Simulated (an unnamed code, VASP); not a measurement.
# One calculation of BP, two programs

File INCAR:

```
PREC = Accurate ; ENCUT = 420
EDIFF = 1E-6 ; ISMEAR = 0
SIGMA = 0.02 ; LREAL = F
LASPH = T ; NELM = 120
ALGO = Normal ; ISIF = 2
LWAVE = F ; LCHARG = F
LDIPOL = T ; IDIPOL = 3
DIPOL = 0.5 0.5 0.500 ; GGA = PE
NBANDS = 11 ; GGA_COMPAT = F
NELMDL = -8
```

Contents of KPOINTS:

```
Automatic mesh
0
Gamma
  12 12 1
```

Contents of POSCAR:

```
BP
1.0
    3.1590000000      0.0000000000      0.0000000000
   -1.5795000000      2.7357742506      0.0000000000
    0.0000000000      0.0000000000     28.0000000000
B P
1 1
Direct
    0.3333333333      0.6666666667      0.5178571429
    0.6666666667      0.3333333333      0.4821428571
```

Input for the unnamed code:

```yaml
crystal:
  lattice:
    - [3.159, 0.0, 0.0]
    - [-1.5795, 2.7357742506, 0.0]
    - [0.0, 0.0, 28.0]
  atoms:
    - { symbol: B, position: [0.3333333333, 0.6666666667, 0.5178571429] }
    - { symbol: P, position: [0.6666666667, 0.3333333333, 0.4821428571] }
  periodic: [true, true, false]
basis:
  ecutwfc: 420
kpoints:
  mp_grid: { grid: [12, 12, 1] }
hamiltonian:
  xc: pbe
scf:
  occupations: { method: gaussian, width: 0.02 }
output:
  forces: true
  stress: true
  eigenvalues: true
```

Alike in both runs: task single point; functional PBE; k mesh 12 × 12 × 1; occupations gaussian, width 0.02 eV; no spin polarisation.

|  | VASP | unnamed code |
| --- | --- | --- |
| version | VASP 6.6.1 | unnamed code |
| potentials or method | VASP PAW PBE potentials, release 64 (B, P) | scalar-relativistic, plane waves, PAW |
| plane-wave cutoff (eV) | 420 | 420 |
| valence electrons in the cell | 8 | 8 |

|  | VASP | unnamed code | unnamed code less VASP |
| --- | --- | --- | --- |
| gap on the k mesh at the Fermi level (eV) | none | none | - |
| rms of the force components (eV/Å) | 2.922 | 2.929 | +0.0067 |

Atom by atom the forces differ by 0.007 eV/Å (rms over components). A gap of «none» marks a metal or a gap that the smearing closes.

Time and hardware:

|  | unnamed code | VASP |
| --- | --- | --- |
| wall time | 3.5 s | not given |
| run on | 1 thread | 1 core |
| processor | AMD EPYC 7R43 (Zen 3) | Intel Xeon 6975P-C (Granite Rapids) |
| launch command | `dft run input.yaml --threads 1 --pin off --max-ram 3072MiB --backend cpu --events-out ev --progress --plain --runs-dir out` | `mpirun -np 1 vasp_std > vasp.out` |

Each time is that of a single run on a host shared with other jobs, which can slow it. A time includes anything else that the run computed. The unnamed code was a development build.
